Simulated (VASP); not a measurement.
Input of a VASP 6.6.1 run:

INCAR

```
  PREC = Accurate
  ENCUT = 500
  EDIFF = 1E-6
  ISMEAR = 0
  SIGMA = 0.1
  LREAL = F
  LASPH = T
  NELM = 120
  ALGO = Normal
  ISIF = 2
  LWAVE = F
  LCHARG = T
  GGA = PS
  LELF = T
  LVHAR = T
  NBANDS = 32
  GGA_COMPAT = F
```

The input KPOINTS:

```
regular mesh
0
Gamma
  6 6 2
```

File POSCAR:

```
Zn
1.0
    3.0268385533      0.0000000000      0.0000000000
   -1.5134192767      2.6213190803      0.0000000000
    0.0000000000      0.0000000000      8.2438285802
Zn
4
Direct
    0.0000000000      0.0000000000      0.2500000000
    0.0000000000      0.0000000000      0.7500000000
    0.3333333333      0.6666666667      0.7500000000
    0.6666666667      0.3333333333      0.2500000000
```

Potentials or basis: VASP PAW PBE potentials, release 64 (Zn).

Launch:

```sh
$ cat potpaw_PBE.64/Zn/POTCAR > POTCAR
$ mpirun -np 1 vasp_std > vasp.out
```

Question: Estimate the pressure.

Answer: 135.1 GPa.

Question: Predict the band gap on the k mesh.

Answer: Zero (bands 24 and 25 overlap by 3.98 eV).

Stress tensor (GPa, compression positive):
```
203.31   0.00   0.00
  0.00 203.31   0.00
  0.00   0.00  -1.41
```

Caveat: the k points lie up to 0.40 Å⁻¹ apart, too coarse for converged energies and pressures of a metal; the PAW data sets were made with another functional, which shifts forces and pressure a little.

Cost: the PBEsol single point behind this (4 atoms in its input) took 21 s (wall time) on one MPI rank of Intel Xeon 8481C. The host was shared, so the time is rough.
